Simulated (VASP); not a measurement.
# Te (P-1) in VASP: notebook

The runs below take Te through single point, with r2SCAN.

Everything below comes from runs of VASP 6.6.1. Logs are shortened: lines on timing, memory, paths and dates and some standing lists are left out, and cuts for length are marked.

**1. The cell of the first run**

The typed cell holds 1 atom: a = 3.147 Å, b = 3.116 Å, c = 3.188 Å, α = 92.61°, β = 92.59°, γ = 93.18°.

**2. Single point, r2SCAN**

POSCAR reads:

```
Te
1.0
    2.2857050000      1.3084100000      1.7231440000
   -2.2642260000      1.2957370000      1.7038320000
   -0.0002360000     -2.6597710000      1.7572810000
Te
1
Direct
    0.5014310000      0.4938640000      0.5031630000
```

INCAR.step1 reads:

```
SYSTEM = Te
PREC = Accurate
ENCUT = 520
ISMEAR = 1
SIGMA = 0.1
LREAL = .False.
LASPH = .True.
NELM = 80
NBANDS = 9
GGA = PE
ALGO = Normal
EDIFF = 1E-4
LWAVE = .True.
LCHARG = .False.
```

INCAR.step2 reads:

```
SYSTEM = Te
PREC = Accurate
ENCUT = 520
EDIFF = 1E-6
ISMEAR = 1
SIGMA = 0.1
LREAL = .False.
LASPH = .True.
NELM = 80
ALGO = Normal
ISIF = 2
LWAVE = .False.
LCHARG = .False.
METAGGA = R2SCAN
LMIXTAU = .True.
NBANDS = 9
ISTART = 1
```

KPOINTS reads:

```
regular mesh
0
Gamma
  10 10 9
  0 0 0
```

Potentials or basis: VASP PAW PBE potentials, release 64 (Te).

Command:

```console
cat potpaw_PBE.64/Te/POTCAR > POTCAR
cp INCAR.step1 INCAR
mpirun -np 1 vasp_std > vasp.out
cp INCAR.step2 INCAR
mpirun -np 1 vasp_std > vasp.out
```

OUTCAR:

```text
SYSTEM = Te
   PREC = Accurate
   ENCUT = 520
   EDIFF = 1E-6
   ISMEAR = 1
   LREAL = .False.
   LASPH = .True.
   NELM = 80
   ISIF = 2
   METAGGA = R2SCAN
   ISTART = 1

 ion  position               nearest neighbor table
   1  0.501  0.494  0.503-

  LATTYP: Found a triclinic cell.
 ALAT       =     4.3775453490
 B/A-ratio  =     0.7189686335
 C/A-ratio  =     1.0412024223
 COS(alpha) =     0.0063775621
 COS(beta)  =     0.5365565317
 COS(gamma) =     0.6861207785

  Lattice vectors:

 A1 = (  -2.2854690000,   1.3513610000,  -3.4804250000)
 A2 = (  -2.2857050000,  -1.3084100000,  -1.7231440000)
 A3 = (  -2.2639900000,   3.9555080000,  -0.0534490000)

Analysis of symmetry for initial positions (statically):
=====================================================================
 Subroutine PRICEL returns:
 Original cell was already a primitive cell.

 Routine SETGRP: Setting up the symmetry group for a
 triclinic supercell.

 Subroutine GETGRP returns: Found  2 space group operations
 (whereof  1 operations were pure point group operations)
 out of a pool of  2 trial point group operations.

The static configuration has the point symmetry C_1 .
 The point group associated with its full space group is S_2 .

Analysis of symmetry for dynamics (positions and initial velocities):
=====================================================================
 Subroutine PRICEL returns:
 Original cell was already a primitive cell.

 Routine SETGRP: Setting up the symmetry group for a
 triclinic supercell.

 Subroutine GETGRP returns: Found  2 space group operations
 (whereof  1 operations were pure point group operations)
 out of a pool of  2 trial point group operations.

The dynamic configuration has the point symmetry C_1 .
 The point group associated with its full space group is S_2 .

 Subroutine INISYM returns: Found  2 space group operations
 (whereof  1 operations are pure point group operations),
 and found     1 'primitive' translations

----------------------------------------------------------------------------------------

                                     Primitive cell

  volume of cell :      31.1462

  direct lattice vectors                    reciprocal lattice vectors
     2.285705000  1.308410000  1.723144000     0.218607032  0.127735648  0.193366436
    -2.264226000  1.295737000  1.703832000    -0.220971222  0.128973469  0.195180932
    -0.000236000 -2.659771000  1.757281000    -0.000110145 -0.250304897  0.190206500

  length of vectors
     3.147317798  3.115878245  3.187854818     0.318584383  0.321804340  0.314374086

  position of ions in fractional coordinates (direct lattice)
     0.501431000  0.493864000  0.503163000

  ion indices of the primitive-cell ions
   primitive index   ion index
                 1           1

----------------------------------------------------------------------------------------

 KPOINTS: regular mesh

Automatic generation of k-mesh.
 Grid dimensions read from file:
 generate k-points for:   10   10    9

 Generating k-lattice:

  Cartesian coordinates                     Fractional coordinates (reciprocal lattice)
     0.021860703  0.012773565  0.019336644     0.100000000  0.000000000  0.000000000
    -0.022097122  0.012897347  0.019518093     0.000000000  0.100000000  0.000000000
    -0.000012238 -0.027811655  0.021134056    -0.000000000 -0.000000000  0.111111111

  Length of vectors
     0.031858438  0.032180434  0.034930454

  Shift w.r.t. Gamma in fractional coordinates (k-lattice)
     0.000000000  0.000000000  0.000000000

 Subroutine IBZKPT returns following result:
 ===========================================

 Found    452 irreducible k-points:

 Following reciprocal coordinates:
            Coordinates               Weight
  0.000000  0.000000  0.000000      1.000000
  0.100000 -0.000000  0.000000      2.000000
  0.200000 -0.000000  0.000000      2.000000
  0.300000 -0.000000  0.000000      2.000000
  0.400000  0.000000  0.000000      2.000000
  0.500000 -0.000000  0.000000      1.000000
[... 16 lines left out ...]
 -0.400000  0.200000 -0.000000      2.000000
 -0.300000  0.200000  0.000000      2.000000
 [... further k-points ...]
   k-points           NKPTS =    452   k-points in BZ     NKDIM =    452   number of bands    NBANDS=      9
   number of dos      NEDOS =    301   number of ions     NIONS =      1
   total plane-waves  NPLWV =  13824
   dimension x,y,z NGX =    24 NGY =   24 NGZ =   24
   dimension x,y,z NGXF=    48 NGYF=   48 NGZF=   48
   ions per type =               1
   NGX,Y,Z   is equivalent  to a cutoff of  12.68, 12.81, 12.52 a.u.
   NGXF,Y,Z  is equivalent  to a cutoff of  25.35, 25.61, 25.03 a.u.
 SYSTEM =  Te
   PREC   = accura    normal or accurate (medium, high low for compatibility)
   ISTART =      1    job   : 0-new  1-cont  2-samecut
   ICHARG =      0    charge: 1-file 2-atom 10-const
   ISPIN  =      1    spin polarized calculation?
   LNONCOLLINEAR =      F non collinear calculations
   LSORBIT =      F    spin-orbit coupling
   LASPH  =      T    aspherical Exc in radial PAW
   ENCUT  =  520.0 eV  38.22 Ry    6.18 a.u.   5.85  5.79  5.93*2*pi/ulx,y,z
   NELM   =     80;   NELMIN=  2; NELMDL=  0     # of ELM steps
   EDIFF  = 0.1E-05   stopping-criterion for ELM
   LREAL  =      F    real-space projection
   EDIFFG = 0.1E-04   stopping-criterion for IOM
   NSW    =      0    number of steps for IOM
   IBRION =     -1    ionic relax: 0-MD 1-quasi-New 2-CG
   NFREE  =      0    steps in history (QN), initial steepest desc. (CG)
   ISIF   =      2    stress and relaxation
   ISYM   =      2    0-nonsym 1-usesym 2-fastsym
   POTIM  = 0.5000    time-step for ionic-motion
   TEBEG  =    0.0;   TEEND  =   0.0 temperature during run
   PSTRESS=    0.0 pullay stress
   NELECT =       6.0000    total number of electrons
   NUPDOWN=      -1.0000    fix difference up-down
   EMIN   =  10.00;   EMAX   =-10.00  energy-range for DOS
   EFERMI =   0.00;   METHOD = LEGACY
   ISMEAR =     1;   SIGMA  =   0.10  broadening in eV -4-tet -1-fermi 0-gaus
   EFERMI_NEDOS =   21; number of points for ismear=-14 and -15
   IALGO  =     38    algorithm
   IMIX   =      4    mixing-type and parameters
     AMIX     =   0.40;   BMIX     =  1.00
     AMIX_MAG =   1.60;   BMIX_MAG =  1.00
  volume/ion in A,a.u.               =      31.15       210.18
  Fermi-wavevector in a.u.,A,eV,Ry     =   0.945490  1.786717 12.162945  0.893951
  Thomas-Fermi vector in A             =   2.073396
   LORBIT       =      0    0 simple, 1 ext, 2 COOP (PROOUT), +10 PAW based schemes
   METAGGA = R2SCAN    functional components
   LHFCALC =     F    Hartree Fock is set to
   AEXX    =    0.0000 exact exchange contribution
   IVDW    =     0    specifies the selected vdW correction
   LEPSILON=     F    determine dielectric tensor
   LRPA    =     F    only Hartree local field effects (RPA)
 non-spin polarized calculation
 Methfessel and Paxton  Order N= 1 SIGMA  =   0.10
  energy-cutoff  :      520.00
  volume of cell :       31.15
 maximum number of plane-waves:       853
   NGX = 11   NGY = 11   NGZ = 11

 number of electron       6.0000000 magnetization

 Free energy of the ion-electron system (eV)
  ---------------------------------------------------
  ext. energy  EPLUGINS =         0.00000000
  ---------------------------------------------------
  free energy    TOTEN  =       -25.32694437 eV

  energy without entropy =      -25.32702304  energy(sigma->0) =      -25.32697059

 E-fermi :   7.0274     XC(G=0):  -9.9725

 val. band max:        7.0263471992   @ k =  -0.3000   0.5000   0.2222
 cond. band min:       7.0567207787   @ k =   0.2000   0.4000   0.3333
 fundamental gap:      0.0303735795
 Fermi energy:         7.0273924252

 k-point     1 :       0.0000    0.0000    0.0000
  band No.  band energies     occupation
      1      -7.6221      2.00000
      2       7.9241     -0.00000
      3       8.3409     -0.00000
      4       8.6782     -0.00000
      5      13.1860      0.00000
      6      13.4111      0.00000
      7      14.5185      0.00000
      8      25.1083      0.00000
      9      25.3345      0.00000

 k-point     2 :       0.1000   -0.0000    0.0000
  band No.  band energies     occupation
      1      -7.4893      2.00000
      2       6.9515      1.95760
      3       8.1069     -0.00000
      4       8.7489     -0.00000
      5      13.3464      0.00000
      6      14.1197      0.00000
      7      15.5175      0.00000
      8      23.0184      0.00000
      9      23.3376      0.00000

 k-point     3 :       0.2000   -0.0000    0.0000
  band No.  band energies     occupation
      1      -7.1049      2.00000
      2       4.6662      2.00000
      3       8.4215     -0.00000
      4       9.0644      0.00000
      5      13.7028      0.00000
      6      14.6663      0.00000
      7      18.3053      0.00000
      8      21.0167      0.00000
      9      21.3804      0.00000

 k-point     4 :       0.3000   -0.0000    0.0000
  band No.  band energies     occupation
      1      -6.5258      2.00000
      2       2.5424      2.00000
      3       8.8777     -0.00000
      4       9.5137      0.00000
      5      14.2370      0.00000
      6      15.3657      0.00000
      7      19.0674      0.00000
      8      19.6786      0.00000
      9      20.8381      0.00000
[... 205 lines left out ...]
 k-point    22 :       0.5000    0.2000    0.0000
  band No.  band energies     occupation
      1      -5.0670      2.00000
      2       0.8335      2.00000
      3       6.5063      2.00000
      4       9.9913      0.00000
      5      13.2724      0.00000
      6      16.2573      0.00000
      7      18.3822      0.00000
      8      18.8963      0.00000
      9      21.1428      0.00000

 k-point    23 :      -0.4000    0.2000   -0.0000
  band No.  band energies     occupation
      1      -5.4086      2.00000
      2       1.5542      2.00000
      3       6.4656      2.00000
      4       9.7920      0.00000
      5      13.3311      0.00000
      6      15.8057      0.00000
      7      18.4913      0.00000
      8      19.7112      0.00000
      9      20.8670      0.00000

 k-point    24 :      -0.3000    0.2000    0.0000
  band No.  band energies     occupation
      1      -6.0346      2.00000
      2       3.1915      2.00000
      3       6.0283      2.00000
      4       9.3529      0.00000
      5      14.2054      0.00000
      6      15.2215      0.00000
      7      19.3556      0.00000
      8      19.7494      0.00000
      9      21.5393      0.00000

 [... further k-points ...]

------------------------ aborting loop because EDIFF is reached ----------------------------------------

  FORCE on cell =-STRESS in cart. coord.  units (eV):
  Direction    XX          YY          ZZ          XY          YZ          ZX
  --------------------------------------------------------------------------------------
  -------------------------------------------------------------------------------------
  Total        0.4615339      0.3881560      0.4307032     -0.0332517      0.0971565     -0.0758969
  in kB       23.7415601     19.9669581     22.1556071     -1.7104875      4.9977864     -3.9041760
  external PRESSURE =      21.9547084 kB  Pullay stress =       0.0000000 kB

 VOLUME and BASIS-vectors are now :
 -----------------------------------------------------------------------------
  energy-cutoff  :      520.00
  volume of cell :       31.15
      direct lattice vectors                 reciprocal lattice vectors
     2.285705000  1.308410000  1.723144000     0.218607032  0.127735648  0.193366436
    -2.264226000  1.295737000  1.703832000    -0.220971222  0.128973469  0.195180932
    -0.000236000 -2.659771000  1.757281000    -0.000110145 -0.250304897  0.190206500

 POSITION                                       TOTAL-FORCE (eV/Angst)
 -----------------------------------------------------------------------------------
      0.02778     -0.04230      2.58970        -0.000000      0.000000     -0.000000
 -----------------------------------------------------------------------------------
    total drift:                               -0.000000     -0.000000      0.000000

  FREE ENERGIE OF THE ION-ELECTRON SYSTEM (eV)
  ---------------------------------------------------
  free  energy   TOTEN  =       -25.3269443664 eV

  energy  without entropy=      -25.3270230431  energy(sigma->0) =      -25.32697059
```

It took 1.9 min on 1 thread of AMD EPYC 9R45 (Zen 5), shared host; peak memory 0.21 GiB.

What came out:

```yaml
Free_energy: -25.3269 eV
Pressure: 2.2 GPa
Band_gap_on_the_k_mesh: zero (bands 3 and 4 overlap by 5.46 eV)
```

Stress tensor (GPa, compression positive):
```
 2.37 -0.17 -0.39
-0.17  2.00  0.50
-0.39  0.50  2.22
```

Levels at points of the mesh, in eV from the Fermi level:
```csv
k point,band 1,band 2,band 3,band 4,band 5,band 6
"(0.00, 0.00, 0.00)",-14.65,0.90,1.31,1.65,6.16,6.38
"(0.50, 0.00, 0.00)",-12.64,-6.69,2.47,3.10,8.02,10.00
"(0.00, 0.50, 0.00)",-12.52,-6.74,2.55,2.94,8.05,9.92
"(0.50, 0.50, 0.00)",-10.43,-5.27,-4.66,2.21,4.09,11.26
```

Caveat: the PAW data sets were made with another functional, which shifts forces and pressure a little; spin-orbit coupling is left out, which moves the levels of the heavy elements.

[end of part 1 of 2]

The gap in the log of VASP goes by the Fermi energy; the results here count the filled bands.